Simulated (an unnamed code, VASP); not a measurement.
## Se in VASP and in the unnamed code

The input INCAR:

```
SYSTEM = Se
PREC     = Accurate       ! precision mode
ENCUT    = 600            ! plane-wave cutoff, eV
EDIFF    = 1E-6           ! SCF threshold, eV
ISMEAR   = 0              ! smearing method
SIGMA    = 0.02           ! smearing width, eV
LREAL    = .False.        ! projectors in reciprocal space
LASPH    = .True.         ! aspherical terms in the spheres
NELM     = 80             ! most SCF steps
ALGO     = Normal         ! electronic algorithm
ISIF     = 3              ! what is computed and relaxed
LWAVE    = .False.        ! write WAVECAR
LCHARG   = .False.        ! write CHGCAR
GGA      = PS             ! functional
IBRION   = 2              ! ionic algorithm
NSW      = 100            ! ionic steps
EDIFFG   = -0.002         ! ionic threshold
```

File KPOINTS:

```
regular mesh
0
Gamma
  9 9 6
  0 0 0
```

The input POSCAR:

```
Se
1.0
    4.5048207000      0.0000000000      0.0000000000
   -2.2524103500      3.9012891700      0.0000000000
    0.0000000000      0.0000000000      4.9787963200
Se
3
Direct
    0.2178929800      0.0000000000      0.3333333300
    0.0000000000      0.2178929800      0.6666666700
    0.7821070200      0.7821070200      0.0000000000
```

Input for the unnamed code:

```yaml
crystal:
  lattice:
    - [4.5048207, 0.0, 0.0]
    - [-2.25241035, 3.90128917, 0.0]
    - [0.0, 0.0, 4.97879632]
  atoms:
    - { symbol: Se, position: [0.21789298, 0.0, 0.33333333] }
    - { symbol: Se, position: [0.0, 0.21789298, 0.66666667] }
    - { symbol: Se, position: [0.78210702, 0.78210702, 0.0] }
basis:
  ecutwfc: 420
kpoints:
  mp_grid: { grid: [9, 9, 6] }
hamiltonian:
  xc: pbesol
  pseudopotentials: { kind: paw, paw: { folder: soft_1 } }
scf:
  occupations: { method: gaussian, width: 0.02 }
output:
  forces: true
  stress: true
  eigenvalues: true
relax:
  adjacent_minimum: "off"
  f_tol: 0.002
  max_steps: 80
  cell: { stress_tol: 0.02 }
```

Alike in both runs: task relaxation of cell and atoms; functional PBEsol; k mesh 9 × 9 × 6; occupations gaussian, width 0.02 eV; no spin polarisation.

|  | VASP | unnamed code |
| --- | --- | --- |
| version | VASP 6.6.1 | unnamed code |
| potentials or method | VASP PAW PBE potentials, release 64 (Se), cutoff 600 eV | scalar-relativistic, plane waves, PAW |
| valence electrons in the cell | 18 | 48 |

```csv
,VASP,unnamed code,unnamed code less VASP
"gap on the k mesh at the Fermi level, each at its own relaxed structure (eV)",0.43,0.45,+0.020
relaxed volume (Å³/atom),24.12,24.11,-0.007
relaxed cell length with the largest relative difference (Å),5.127,5.121,-0.0065
```

VASP's potentials were made for PBE, not for PBEsol, and the unnamed code warns of the same on its side. VASP's potentials hold 18 valence electrons a cell and the unnamed code's 48, so a difference there can come from the potentials and not from the codes.

Noted on VASP's run: the volume moved by over 15 %.

Time and hardware:

- unnamed code: 44 s of wall time on 2 threads of an Intel Xeon 6975P-C (Granite Rapids), started by `dft run input.yaml --threads 2 --pin off --max-ram 5120MiB --backend cpu --events-out ev --progress --plain --runs-dir out`.

Each time is that of a single run on a host shared with other jobs, which can slow it. The unnamed code's time covers its whole relaxation, of 10 steps. The unnamed code was a development build.
